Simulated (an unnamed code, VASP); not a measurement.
## One calculation of Bi2Te3, two programs

INCAR

```
ALGO = Normal
EDIFF = 1E-7
ENCUT = 520
GGA = PS
ISIF = 2
ISMEAR = -1
LASPH = T
LCHARG = F
LREAL = F
LWAVE = F
NBANDS = 32
NELM = 100
PREC = Accurate
SIGMA = 0.08
```

The input KPOINTS:

```
k-points
0
Gamma
  7 7 7
```

File POSCAR:

```
Bi2Te3
1.0
    2.1930005584      1.2661294627     10.3689834000
   -2.1930005584      1.2661294627     10.3689834000
    0.0000000000     -2.5322589254     10.3689834000
Bi Te
2 3
Direct
    0.4000000000      0.4000000000      0.4000000000
    0.6000000000      0.6000000000      0.6000000000
    0.0000000000      0.0000000000      0.0000000000
    0.2095000000      0.2095000000      0.2095000000
    0.7905000000      0.7905000000      0.7905000000
```

Input for the unnamed code:

```yaml
crystal:
  lattice:
    - [2.1930005584, 1.2661294627, 10.3689834]
    - [-2.1930005584, 1.2661294627, 10.3689834]
    - [0.0, -2.5322589254, 10.3689834]
  atoms:
    - { symbol: Bi, position: [0.4, 0.4, 0.4] }
    - { symbol: Bi, position: [0.6, 0.6, 0.6] }
    - { symbol: Te, position: [0.0, 0.0, 0.0] }
    - { symbol: Te, position: [0.2095, 0.2095, 0.2095] }
    - { symbol: Te, position: [0.7905, 0.7905, 0.7905] }
kpoints:
  mp_grid: { grid: [7, 7, 7] }
  band_path:
    path:
      - [0.0, 0.0, 0.0]
      - [0.5, 0.5, 0.5]
      - [0.8233931908, 0.1766068092, 0.5]
      - [0.5, -0.1766068092, 0.1766068092]
      - [0.5, 0.0, 0.0]
      - [0.0, 0.0, 0.0]
      - [0.3383034046, -0.3383034046, 0.0]
      - [0.6616965954, 0.0, 0.3383034046]
      - [0.5, 0.0, 0.5]
    npoints: 5
scf:
  occupations: { method: fermi_dirac, width: 0.08 }
hamiltonian:
  xc: pbesol
  pseudopotentials: { kind: all_electron, lapw: { basis_error: 0.001 } }
output:
  forces: true
  stress: true
  eigenvalues: true
```

Change from the starting cell: zz strain of +2 %.

Alike in both runs: task single point; functional PBEsol; k mesh 7 × 7 × 7; occupations fermi-dirac, width 0.08 eV; no spin polarisation.

```csv
,VASP,unnamed code
version,VASP 6.6.1,unnamed code
potentials or method,"VASP PAW PBE potentials, release 64 (Bi_d, Te), cutoff 520 eV","all-electron LAPW, scalar-relativistic"
```

```tsv
	VASP	unnamed code	unnamed code less VASP
pressure (GPa)	-1.6	-1.6	0.00
traceless stress, the component that is largest in VASP (GPa)	-0.69	-0.69	-0.005
rms of the force components (eV/Å)	0.103	0.110	+0.0062
```

VASP's potentials were made for PBE, not for PBEsol. Atom by atom the forces differ by 0.006 eV/Å (rms over components). The unnamed code ran all-electron here, and VASP with PAW potentials.

Spin-orbit coupling is off throughout.

Run times:

|  | unnamed code | VASP |
| --- | --- | --- |
| wall time | 37 s | not given |
| run on | 2 threads | 1 core |
| processor | Intel Xeon 6975P-C (Granite Rapids) | Intel Xeon 6975P-C (Granite Rapids) |
| launch command | `dft run input.yaml --threads 2 --pin off --max-ram 8192MiB --backend cpu --events-out ev --progress --plain --runs-dir out` | `mpirun -np 1 vasp_std > vasp.out` |

Each time is that of a single run on a host shared with other jobs, which can slow it. A run may also have computed things that aren't shown. The unnamed code was a development build.
